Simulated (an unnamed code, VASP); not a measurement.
# Two plane-wave programs on RuWO4

```
O Ru W
1.0
     4.86022   -4.86067    0.00005
    -4.84841   -4.84886   -0.00002
    -0.00594    4.85480   -5.66472
O Ru W
16 4 4
Direct
  0.75236 0.45211 0.50324
  0.49530 0.21046 0.98915
  0.25281 0.94786 0.50410
  0.00455 0.72454 0.00761
  0.75238 0.05064 0.50320
  0.49538 0.77824 0.98920
  0.25282 0.55573 0.50409
  0.00460 0.28256 0.00762
  0.93899 0.12484 0.25012
  0.66153 0.87921 0.75885
  0.40819 0.62174 0.24394
  0.15583 0.36878 0.73798
  0.31265 0.12478 0.25013
  0.09884 0.87918 0.75885
  0.83726 0.62172 0.24393
  0.58365 0.36877 0.73799
  0.75388 0.75287 0.50622
  0.49488 0.49390 0.98827
  0.62155 0.12057 0.24159
  0.88053 0.37953 0.75956
  0.26354 0.26251 0.52556
  0.98693 0.98591 0.97234
  0.39335 0.89232 0.78516
  0.11346 0.61245 0.22541
```

Alike in both runs: functional PBE; k mesh 4 × 4 × 4; occupations gaussian, width 0.1 eV; no spin polarisation.

The unnamed code relaxed the structure, and its values are those at the end. VASP's run is a single point on that final structure, the one shown.

|  | VASP | unnamed code |
| --- | --- | --- |
| version | VASP 6.6.1 | unnamed code |
| potentials or method | VASP PAW PBE potentials, release 64 (O, Ru_pv, W_sv) | scalar-relativistic, plane waves, PAW |
| plane-wave cutoff (eV) | 520 | 420 |
| valence electrons in the cell | 208 | 216 |

VASP gave:

| Item | Value |
| --- | --- |
| gap on the k mesh at the Fermi level (eV) | none |
| pressure (GPa) | 1.3 |
| rms of the force components (eV/Å) | 0.065 |

Q: What did the unnamed code give for the same quantities?

A: gap on the k mesh at the Fermi level (eV): none; pressure (GPa): -0.1; rms of the force components (eV/Å): 0.014.

A gap of «none» marks a metal or a gap that the smearing closes. VASP's potentials hold 208 valence electrons a cell and the unnamed code's 216, so a difference there can come from the potentials and not from the codes.

Neither program's run includes spin-orbit coupling.

Run times:

|  | unnamed code | VASP |
| --- | --- | --- |
| wall time | 7.8 min | not given |
| run on | 4 threads | 1 core |
| processor | Arm Neoverse V2 | virtual AMD Turin |
| launch command | `dft run input.yaml --threads 4 --pin off --max-ram 9216MiB --backend cpu --events-out ev --progress --plain --runs-dir out` | `mpirun -np 1 vasp_std > vasp.out` |

Each run was timed once on a shared host, so it is rough. The unnamed code's time covers its whole relaxation, of 11 steps. The unnamed code was a development build.
